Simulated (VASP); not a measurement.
# CdS (F-43m) in VASP: further runs

Runs on CdS. Level: r2SCAN. Tasks: single point, relaxation of cell and atoms.

Everything below comes from runs of VASP 6.6.1. Logs are shortened: lines on timing, memory, paths and dates and some standing lists are left out, and cuts for length are marked.

### Step 1. The cell of the first run

The structure is cubic, space group F-43m (No. 216). The conventional cell has a = 5.879 Å, b = 5.879 Å, c = 5.879 Å, α = 90.00°, β = 90.00°, γ = 90.00°. Cd (site symmetry -43m) has 4 S at 2.55 Å within 3.4 Å. Within 3.4 Å of S (site symmetry -43m) lie 4 Cd at 2.55 Å.

### Step 2. Single point, r2SCAN

Contents of POSCAR:

```
CdS
1.0
    0.0000000000      2.9395063434      2.9395063434
    2.9395063434      0.0000000000      2.9395063434
    2.9395063434      2.9395063434      0.0000000000
Cd S
1 1
Direct
    0.0000000000      0.0000000000      0.0000000000
    0.2500000000      0.2500000000      0.2500000000
```

Contents of INCAR.step1:

```
SYSTEM = CdS
PREC = Accurate
ENCUT = 550
ISMEAR = 0
SIGMA = 0.02
LREAL = .False.
LASPH = .True.
NELM = 120
NBANDS = 16
GGA = PE
ALGO = Normal
EDIFF = 1E-5
LWAVE = .True.
LCHARG = .False.
GGA_COMPAT = .False.
```

Contents of INCAR.step2:

```
SYSTEM = CdS
PREC = Accurate
ENCUT = 550
EDIFF = 1E-6
ISMEAR = 0
SIGMA = 0.02
LREAL = .False.
LASPH = .True.
NELM = 120
ALGO = Normal
ISIF = 2
LWAVE = .False.
LCHARG = .True.
METAGGA = R2SCAN
LMIXTAU = .True.
LELF = .True.
LVHAR = .True.
NBANDS = 16
ISTART = 1
GGA_COMPAT = .False.
```

Contents of KPOINTS:

```
regular mesh
0
Gamma
  8 8 8
  0 0 0
```

Potentials or basis: VASP PAW PBE potentials, release 64 (Cd, S).

The run is started by

```console
$ cat potpaw_PBE.64/Cd/POTCAR potpaw_PBE.64/S/POTCAR > POTCAR
$ cp INCAR.step1 INCAR
$ mpirun -np 1 vasp_std > vasp.out
$ cp INCAR.step2 INCAR
$ mpirun -np 1 vasp_std > vasp.out
```

OUTCAR:

```text
SYSTEM = CdS
   PREC = Accurate
   ENCUT = 550
   EDIFF = 1E-6
   ISMEAR = 0
   LREAL = .False.
   LASPH = .True.
   NELM = 120
   ISIF = 2
   METAGGA = R2SCAN
   ISTART = 1

 ion  position               nearest neighbor table
   1  0.000  0.000  0.000-   2 2.55   2 2.55   2 2.55   2 2.55
   2  0.250  0.250  0.250-   1 2.55   1 2.55   1 2.55   1 2.55

  LATTYP: Found a face centered cubic cell.
 ALAT       =     5.8790126868

  Lattice vectors:

 A1 = (   0.0000000000,   2.9395063434,   2.9395063434)
 A2 = (   2.9395063434,   0.0000000000,   2.9395063434)
 A3 = (   2.9395063434,   2.9395063434,   0.0000000000)

Analysis of symmetry for initial positions (statically):
=====================================================================
 Subroutine PRICEL returns:
 Original cell was already a primitive cell.

 Routine SETGRP: Setting up the symmetry group for a
 face centered cubic supercell.

 Subroutine GETGRP returns: Found 24 space group operations
 (whereof 24 operations were pure point group operations)
 out of a pool of 48 trial point group operations.

The static configuration has the point symmetry T_d .

Analysis of symmetry for dynamics (positions and initial velocities):
=====================================================================
 Subroutine PRICEL returns:
 Original cell was already a primitive cell.

 Routine SETGRP: Setting up the symmetry group for a
 face centered cubic supercell.

 Subroutine GETGRP returns: Found 24 space group operations
 (whereof 24 operations were pure point group operations)
 out of a pool of 48 trial point group operations.

The dynamic configuration has the point symmetry T_d .

 Subroutine INISYM returns: Found 24 space group operations
 (whereof 24 operations are pure point group operations),
 and found     1 'primitive' translations

----------------------------------------------------------------------------------------

                                     Primitive cell

  volume of cell :      50.7988

  direct lattice vectors                    reciprocal lattice vectors
     0.000000000  2.939506343  2.939506343    -0.170096588  0.170096588  0.170096588
     2.939506343  0.000000000  2.939506343     0.170096588 -0.170096588  0.170096588
     2.939506343  2.939506343  0.000000000     0.170096588  0.170096588 -0.170096588

  length of vectors
     4.157089738  4.157089738  4.157089738     0.294615933  0.294615933  0.294615933

  position of ions in fractional coordinates (direct lattice)
     0.000000000  0.000000000  0.000000000
     0.250000000  0.250000000  0.250000000

  ion indices of the primitive-cell ions
   primitive index   ion index
                 1           1
                 2           2

----------------------------------------------------------------------------------------

 KPOINTS: regular mesh

Automatic generation of k-mesh.
 Grid dimensions read from file:
 generate k-points for:    8    8    8

 Generating k-lattice:

  Cartesian coordinates                     Fractional coordinates (reciprocal lattice)
    -0.021262074  0.021262074  0.021262074     0.125000000  0.000000000  0.000000000
     0.021262074 -0.021262074  0.021262074     0.000000000  0.125000000  0.000000000
     0.021262074  0.021262074 -0.021262074     0.000000000  0.000000000  0.125000000

  Length of vectors
     0.036826992  0.036826992  0.036826992

  Shift w.r.t. Gamma in fractional coordinates (k-lattice)
     0.000000000  0.000000000  0.000000000

 Subroutine IBZKPT returns following result:
 ===========================================

 Found     29 irreducible k-points:

 Following reciprocal coordinates:
            Coordinates               Weight
  0.000000  0.000000  0.000000      1.000000
  0.125000  0.000000  0.000000      8.000000
  0.250000  0.000000  0.000000      8.000000
  0.375000  0.000000  0.000000      8.000000
  0.500000  0.000000  0.000000      4.000000
  0.125000  0.125000  0.000000      6.000000
[... 16 lines left out ...]
  0.500000  0.250000  0.125000     48.000000
 -0.375000  0.250000  0.125000     24.000000
 [... further k-points ...]
   k-points           NKPTS =     29   k-points in BZ     NKDIM =     29   number of bands    NBANDS=     16
   number of dos      NEDOS =    301   number of ions     NIONS =      2
   total plane-waves  NPLWV =  32768
   dimension x,y,z NGX =    32 NGY =   32 NGZ =   32
   dimension x,y,z NGXF=    64 NGYF=   64 NGZF=   64
   ions per type =               1   1
   NGX,Y,Z   is equivalent  to a cutoff of  12.80, 12.80, 12.80 a.u.
   NGXF,Y,Z  is equivalent  to a cutoff of  25.59, 25.59, 25.59 a.u.
 SYSTEM =  CdS
   PREC   = accura    normal or accurate (medium, high low for compatibility)
   ISTART =      1    job   : 0-new  1-cont  2-samecut
   ICHARG =      0    charge: 1-file 2-atom 10-const
   ISPIN  =      1    spin polarized calculation?
   LNONCOLLINEAR =      F non collinear calculations
   LSORBIT =      F    spin-orbit coupling
   LASPH  =      T    aspherical Exc in radial PAW
   ENCUT  =  550.0 eV  40.42 Ry    6.36 a.u.   7.95  7.95  7.95*2*pi/ulx,y,z
   NELM   =    120;   NELMIN=  2; NELMDL=  0     # of ELM steps
   EDIFF  = 0.1E-05   stopping-criterion for ELM
   LREAL  =      F    real-space projection
   EDIFFG = 0.1E-04   stopping-criterion for IOM
   NSW    =      0    number of steps for IOM
   IBRION =     -1    ionic relax: 0-MD 1-quasi-New 2-CG
   NFREE  =      0    steps in history (QN), initial steepest desc. (CG)
   ISIF   =      2    stress and relaxation
   ISYM   =      2    0-nonsym 1-usesym 2-fastsym
   POTIM  = 0.5000    time-step for ionic-motion
   TEBEG  =    0.0;   TEEND  =   0.0 temperature during run
   PSTRESS=    0.0 pullay stress
   NELECT =      18.0000    total number of electrons
   NUPDOWN=      -1.0000    fix difference up-down
   EMIN   =  10.00;   EMAX   =-10.00  energy-range for DOS
   EFERMI =   0.00;   METHOD = LEGACY
   ISMEAR =     0;   SIGMA  =   0.02  broadening in eV -4-tet -1-fermi 0-gaus
   EFERMI_NEDOS =   21; number of points for ismear=-14 and -15
   IALGO  =     38    algorithm
   IMIX   =      4    mixing-type and parameters
     AMIX     =   0.40;   BMIX     =  1.00
     AMIX_MAG =   1.60;   BMIX_MAG =  1.00
  volume/ion in A,a.u.               =      25.40       171.40
  Fermi-wavevector in a.u.,A,eV,Ry     =   1.158461  2.189173 18.259440  1.342031
  Thomas-Fermi vector in A             =   2.295063
   LORBIT       =      0    0 simple, 1 ext, 2 COOP (PROOUT), +10 PAW based schemes
   METAGGA = R2SCAN    functional components
   LHFCALC =     F    Hartree Fock is set to
   AEXX    =    0.0000 exact exchange contribution
   IVDW    =     0    specifies the selected vdW correction
   LEPSILON=     F    determine dielectric tensor
   LRPA    =     F    only Hartree local field effects (RPA)
 non-spin polarized calculation
 Gauss-broadening in eV      SIGMA  =   0.02
  energy-cutoff  :      550.00
  volume of cell :       50.80
 maximum number of plane-waves:      1524
   NGX = 15   NGY = 15   NGZ = 15

 number of electron      18.0000005 magnetization

 Free energy of the ion-electron system (eV)
  ---------------------------------------------------
  ext. energy  EPLUGINS =         0.00000000
  ---------------------------------------------------
  free energy    TOTEN  =       -29.68597347 eV

  energy without entropy =      -29.68597347  energy(sigma->0) =      -29.68597347

 E-fermi :   0.9448     XC(G=0):  -9.6175

 val. band max:        0.8499422101   @ k =   0.0000   0.0000   0.0000
 cond. band min:       2.3876105881   @ k =   0.0000   0.0000   0.0000
 fundamental gap:      1.5376683780
 Fermi energy:         0.9448242261

 k-point     1 :       0.0000    0.0000    0.0000
  band No.  band energies     occupation
      1     -11.8795      2.00000
      2      -7.0351      2.00000
      3      -7.0351      2.00000
      4      -7.0350      2.00000
      5      -6.5550      2.00000
      6      -6.5550      2.00000
[... 8 lines left out ...]
     15      12.8250      0.00000
     16      12.8250      0.00000

 k-point     2 :       0.1250    0.0000    0.0000
  band No.  band energies     occupation
      1     -11.8200      2.00000
      2      -7.0129      2.00000
      3      -7.0129      2.00000
      4      -6.9780      2.00000
      5      -6.5558      2.00000
      6      -6.5558      2.00000
[... 8 lines left out ...]
     15      12.1955      0.00000
     16      13.2609      0.00000

 k-point     3 :       0.2500    0.0000    0.0000
  band No.  band energies     occupation
      1     -11.6759      2.00000
      2      -6.9644      2.00000
      3      -6.9644      2.00000
      4      -6.7799      2.00000
      5      -6.5505      2.00000
      6      -6.5505      2.00000
[... 8 lines left out ...]
     15      11.9638      0.00000
     16      12.5361      0.00000

 k-point     4 :       0.3750    0.0000    0.0000
  band No.  band energies     occupation
      1     -11.5318      2.00000
      2      -6.9261      2.00000
      3      -6.9261      2.00000
      4      -6.5318      2.00000
      5      -6.5318      2.00000
      6      -6.4311      2.00000
[... 8 lines left out ...]
     15      12.8786      0.00000
     16      12.8786      0.00000
[... 324 lines left out ...]
 k-point    22 :       0.3750    0.2500    0.1250
  band No.  band energies     occupation
      1     -11.5701      2.00000
      2      -6.9117      2.00000
      3      -6.8856      2.00000
      4      -6.7122      2.00000
      5      -6.5460      2.00000
      6      -6.4965      2.00000
[... 8 lines left out ...]
     15      13.4056      0.00000
     16      15.1430      0.00000

 k-point    23 :       0.5000    0.2500    0.1250
  band No.  band energies     occupation
      1     -11.4567      2.00000
      2      -6.8742      2.00000
      3      -6.8507      2.00000
      4      -6.6160      2.00000
      5      -6.5224      2.00000
      6      -6.2704      2.00000
[... 8 lines left out ...]
     15      14.2426      0.00000
     16      14.5170      0.00000

 k-point    24 :      -0.3750    0.2500    0.1250
  band No.  band energies     occupation
      1     -11.4104      2.00000
      2      -6.8678      2.00000
      3      -6.8343      2.00000
      4      -6.5785      2.00000
      5      -6.5292      2.00000
      6      -6.0811      2.00000
[... 8 lines left out ...]
     15      13.6634      0.00000
     16      14.6091      0.00000

 [... further k-points ...]

------------------------ aborting loop because EDIFF is reached ----------------------------------------

  FORCE on cell =-STRESS in cart. coord.  units (eV):
  Direction    XX          YY          ZZ          XY          YZ          ZX
  --------------------------------------------------------------------------------------
  -------------------------------------------------------------------------------------
  Total        0.0803719      0.0803719      0.0803719      0.0000000     -0.0000000     -0.0000000
  in kB        2.5349033      2.5349033      2.5349033      0.0000000     -0.0000000     -0.0000000
  external PRESSURE =       2.5349033 kB  Pullay stress =       0.0000000 kB

 VOLUME and BASIS-vectors are now :
 -----------------------------------------------------------------------------
  energy-cutoff  :      550.00
  volume of cell :       50.80
      direct lattice vectors                 reciprocal lattice vectors
     0.000000000  2.939506343  2.939506343    -0.170096588  0.170096588  0.170096588
     2.939506343  0.000000000  2.939506343     0.170096588 -0.170096588  0.170096588
     2.939506343  2.939506343  0.000000000     0.170096588  0.170096588 -0.170096588

 POSITION                                       TOTAL-FORCE (eV/Angst)
 -----------------------------------------------------------------------------------
      0.00000      0.00000      0.00000        -0.000000     -0.000000     -0.000000
      1.46975      1.46975      1.46975         0.000000      0.000000      0.000000
 -----------------------------------------------------------------------------------
    total drift:                                0.000000      0.000000      0.000000

  FREE ENERGIE OF THE ION-ELECTRON SYSTEM (eV)
  ---------------------------------------------------
  free  energy   TOTEN  =       -29.6859734722 eV

  energy  without entropy=      -29.6859734722  energy(sigma->0) =      -29.68597347
```

It took 2.1 min on 1 thread of Intel Xeon 8259CL, shared host; peak memory 0.19 GiB.

What came out:

```yaml
Free_energy: -29.6860 eV
Pressure: 0.3 GPa
Band_gap_on_the_k_mesh: 1.54 eV
```

Levels at points of the mesh, in eV from the valence-band top:
| k point | band 6 | band 7 | band 8 | band 9 | band 10 | band 11 | band 12 | band 13 |
| --- | --- | --- | --- | --- | --- | --- | --- | --- |
| (0.00, 0.00, 0.00) | -7.40 | 0.00 | 0.00 | 0.00 | 1.54 | 7.08 | 7.08 | 7.08 |
| (0.50, 0.00, 0.00) | -7.04 | -4.32 | -0.73 | -0.73 | 3.44 | 7.48 | 7.48 | 7.83 |
| (0.50, 0.50, 0.00) | -6.97 | -3.87 | -1.84 | -1.84 | 3.88 | 4.73 | 9.68 | 11.40 |

Caveat: the PAW data sets were made with another functional, which shifts forces and pressure a little.

### Step 3. Relaxation of cell and atoms, r2SCAN

This run uses another cell than the first one, of 24.90 Å³/atom.

Contents of POSCAR:

```
CdS
1.0
    0.0000000000      2.9200000000      2.9200000000
    2.9200000000      0.0000000000      2.9200000000
    2.9200000000      2.9200000000      0.0000000000
Cd S
1 1
Direct
    0.0000000000      0.0000000000      0.0000000000
    0.2500000000      0.2500000000      0.2500000000
```

Contents of INCAR.step1:

```
  PREC = Accurate
  ENCUT = 550
  ISMEAR = 0
  SIGMA = 0.02
  LREAL = F
  LASPH = T
  NELM = 120
  GGA = PE
  ALGO = Normal
  EDIFF = 1E-5
  LWAVE = T
  LCHARG = F
  GGA_COMPAT = F
  IBRION = 2
  ISIF = 3
  EDIFFG = -0.005
  NELMIN = 4
  NSW = 100
```

Contents of INCAR.step2:

```
  PREC = Accurate
  ENCUT = 550
  EDIFF = 1E-7
  ISMEAR = 0
  SIGMA = 0.02
  LREAL = F
  LASPH = T
  NELM = 120
  ALGO = Normal
  ISIF = 3
  LWAVE = F
  LCHARG = F
  METAGGA = R2SCAN
  LMIXTAU = T
  IBRION = 2
  NSW = 100
  EDIFFG = -0.002
  ISTART = 1
  GGA_COMPAT = F
  NELMIN = 4
```

Contents of KPOINTS:

```
Automatic mesh
0
Gamma
  8 8 8
```

Potentials or basis: VASP PAW PBE potentials, release 64 (Cd, S).

The run is started by

```console
$ cat potpaw_PBE.64/Cd/POTCAR potpaw_PBE.64/S/POTCAR > POTCAR
$ cp INCAR.step1 INCAR
$ mpirun -np 1 vasp_std > vasp.out
$ cp INCAR.step2 INCAR
$ mpirun -np 1 vasp_std > vasp.out
```

Wall time 2.5 min (1 thread of Intel Xeon 8481C, shared host); peak memory 0.21 GiB.

The run converged. Its results:

| Quantity | Value |
| --- | --- |
| Free energy | -29.6859 eV |
| Relaxed volume | 25.50 Å³/atom |
| Relaxed cell | a = 4.163 Å, b = 4.163 Å, c = 4.163 Å, α = 60.00°, β = 60.00°, γ = 60.00° |
| Space group after relaxing (to 0.1 Å) | F-43m (No. 216) |
| Energy gained by relaxing | 2.9 meV/atom |
| Ionic steps | 3 |
| Pressure after relaxing | 0.0 GPa |
| Band gap on the k mesh | 1.53 eV |

Step by step:
```
step  energy change (eV)  largest force (eV/Å)  pressure (GPa)  volume (Å³)
   1              0.0000                0.0000            1.54        49.79
   2             -0.0047                0.0000           -0.60        51.54
   3             -0.0057                0.0000            0.00        51.01
```

Final structure:
```yaml
crystal:
  lattice:
    - [0.00000, 2.94356, 2.94356]
    - [2.94356, 0.00000, 2.94356]
    - [2.94356, 2.94356, 0.00000]
  atoms:
    - { symbol: Cd, position: [0.00000, 0.00000, 0.00000] }
    - { symbol: S, position: [0.25000, 0.25000, 0.25000] }
```

Levels at points of the mesh, in eV from the valence-band top:
```tsv
k point	band 5	band 6	band 7	band 8	band 9	band 10	band 11	band 12	band 13
(0.00, 0.00, 0.00)	-7.40	-7.40	0.00	0.00	0.00	1.53	7.08	7.08	7.08
(0.50, 0.00, 0.00)	-7.36	-7.04	-4.29	-0.73	-0.73	3.43	7.48	7.48	7.81
(0.50, 0.50, 0.00)	-7.31	-6.97	-3.85	-1.83	-1.83	3.88	4.72	9.66	11.38
```

Caveat: the PAW data sets were made with another functional, which shifts forces and pressure a little.

### Step 4. Single point, r2SCAN

This run uses another cell than the first one, of 24.90 Å³/atom.

POSCAR is that of step 3.

Contents of INCAR.step1:

```
  ALGO = Normal
  EDIFF = 1E-5
  ENCUT = 550
  GGA = PE
  GGA_COMPAT = False
  ISMEAR = 0
  LASPH = True
  LCHARG = False
  LREAL = False
  LWAVE = True
  NBANDS = 16
  NELM = 120
  PREC = Accurate
  SIGMA = 0.1
```

Contents of INCAR.step2:

```
  ALGO = Normal
  EDIFF = 1E-6
  ENCUT = 550
  GGA_COMPAT = False
  ISIF = 2
  ISMEAR = 0
  ISTART = 1
  LASPH = True
  LCHARG = False
  LMIXTAU = True
  LREAL = False
  LWAVE = False
  METAGGA = R2SCAN
  NBANDS = 16
  NELM = 120
  PREC = Accurate
  SIGMA = 0.1
```

Contents of KPOINTS:

```
k-points
0
Gamma
  6 6 6
```

The run is started by

```console
$ cat potpaw_PBE.64/Cd/POTCAR potpaw_PBE.64/S/POTCAR > POTCAR
$ cp INCAR.step1 INCAR
$ mpirun -np 1 vasp_std > vasp.out
$ cp INCAR.step2 INCAR
$ mpirun -np 1 vasp_std > vasp.out
```

Run time: 46 s. Hardware: 1 thread of Intel Xeon 8481C, shared host; peak memory 0.18 GiB.

It converged, with:

```yaml
Free_energy: -29.6785 eV
Pressure: 1.6 GPa
Band_gap_on_the_k_mesh: 1.58 eV
```

Levels at points of the mesh, in eV from the valence-band top:
| k point | band 7 | band 8 | band 9 | band 10 | band 11 | band 12 |
| --- | --- | --- | --- | --- | --- | --- |
| (0.00, 0.00, 0.00) | 0.00 | 0.00 | 0.00 | 1.58 | 7.07 | 7.07 |
| (0.50, 0.00, 0.00) | -4.44 | -0.76 | -0.76 | 3.47 | 7.48 | 7.48 |
| (0.50, 0.50, 0.00) | -3.96 | -1.91 | -1.91 | 3.85 | 4.75 | 9.78 |

Caveat: the PAW data sets were made with another functional, which shifts forces and pressure a little.

### Step 5. Overview

| task | cell | k mesh | smearing | gap on the mesh (eV) | pressure (GPa) |
| --- | --- | --- | --- | --- | --- |
| single point | a = 4.157 Å, angles 60.0°, 2 atoms | 8 × 8 × 8 | gaussian 0.02 eV | 1.54 | 0.3 |
| relaxation of cell and atoms | relaxed from a = 4.130 Å, angles 60.0°, 2 atoms | 8 × 8 × 8 | gaussian 0.02 eV | 1.53 | 0.0 |
| single point | a = 4.130 Å, angles 60.0°, 2 atoms | 6 × 6 × 6 | gaussian 0.1 eV | 1.58 | 1.6 |

Alike in all rows: level r2SCAN; potentials or basis VASP PAW PBE potentials, release 64 (Cd, S); no spin polarisation; cutoff (eV) 550.

Caveats: the PAW data sets were made with another functional, which shifts forces and pressure a little.

Absolute energies hang on the potentials; compare differences alone.
